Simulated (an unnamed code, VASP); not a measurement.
## BaS in VASP and in the unnamed code

File INCAR:

```
PREC = Accurate
ENCUT = 500
EDIFF = 1E-6
ISMEAR = 0
SIGMA = 0.1
LREAL = F
LASPH = T
NELM = 120
ALGO = Normal
ISIF = 2
LWAVE = F
LCHARG = F
GGA = PE
NBANDS = 15
GGA_COMPAT = F
```

Contents of KPOINTS:

```
Automatic mesh
0
Gamma
  6 6 6
```

The input POSCAR:

```
BaS
1.0
    0.0000000000      3.3284183313      3.3284183313
    3.3284183313      0.0000000000      3.3284183313
    3.3284183313      3.3284183313      0.0000000000
Ba S
1 1
Direct
    0.0000000000      0.0000000000      0.0000000000
    0.7500000000      0.7500000000      0.7500000000
```

Input for the unnamed code:

```yaml
crystal:
  lattice:
    - [0.0, 3.3284183313, 3.3284183313]
    - [3.3284183313, 0.0, 3.3284183313]
    - [3.3284183313, 3.3284183313, 0.0]
  atoms:
    - { symbol: Ba, position: [0.0, 0.0, 0.0] }
    - { symbol: S, position: [0.75, 0.75, 0.75] }
basis:
  ecutwfc: 420
kpoints:
  mp_grid: { grid: [6, 6, 6] }
hamiltonian:
  xc: pbe
scf:
  occupations: { method: gaussian, width: 0.1 }
output:
  forces: true
  stress: true
  eigenvalues: true
```

Alike in both runs: task single point; functional PBE; k mesh 6 × 6 × 6; occupations gaussian, width 0.1 eV; no spin polarisation.

|  | VASP | unnamed code |
| --- | --- | --- |
| version | VASP 6.6.1 | unnamed code |
| potentials or method | VASP PAW PBE potentials, release 64 (Ba_sv, S) | scalar-relativistic, plane waves, PAW |
| plane-wave cutoff (eV) | 500 | 420 |
| valence electrons in the cell | 16 | 16 |

VASP gave:

```
gap on the k mesh at the Fermi level (eV) : 2.98
least direct gap on the mesh (eV)         : 3.41
pressure (GPa)                            : 7.2
```

Problem. What did the unnamed code give for the same quantities?

Solution. gap on the k mesh at the Fermi level (eV): 2.94; least direct gap on the mesh (eV): 3.45; pressure (GPa): 6.4.

Spin-orbit coupling is off throughout.
